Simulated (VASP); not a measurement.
A run of VASP 6.6.1:

INCAR

```
  PREC = Accurate
  ENCUT = 600
  EDIFF = 1E-6
  ISMEAR = 0
  SIGMA = 0.2
  LREAL = F
  LASPH = T
  NELM = 200
  ALGO = Normal
  ISIF = 2
  LWAVE = F
  LCHARG = T
  GGA = PE
  LELF = T
  LVHAR = T
  NBANDS = 27
  GGA_COMPAT = F
  LMAXMIX = 6
```

File KPOINTS:

```
Automatic mesh
0
Gamma
  5 5 5
```

The input POSCAR:

```
LaNbF2
1.0
    2.0186784454      1.1654845419      5.6454047806
   -2.0186784454      1.1654845419      5.6454047806
    0.0000000000     -2.3309690896      5.6454047794
La Nb F
1 1 2
Direct
    0.0000000000      0.0000000000      0.0000000000
    0.5000000000      0.5000000000      0.5000000000
    0.6287797502      0.6287797502      0.6287797502
    0.3712202498      0.3712202498      0.3712202498
```

Potentials or basis: VASP PAW PBE potentials, release 64 (La, Nb_sv, F).

The run is started by

```console
$ cat potpaw_PBE.64/La/POTCAR potpaw_PBE.64/Nb_sv/POTCAR potpaw_PBE.64/F/POTCAR > POTCAR
$ mpirun -np 1 vasp_std > vasp.out
```

Hardware: 1 thread of Intel Xeon 8481C (shared host).

Question: Estimate the wall time of this run.

Answer: It took 2.5 min on 1 thread of Intel Xeon 8481C (shared host), peak memory 0.4 GiB. Counts: scf iterations 17, k points 19.
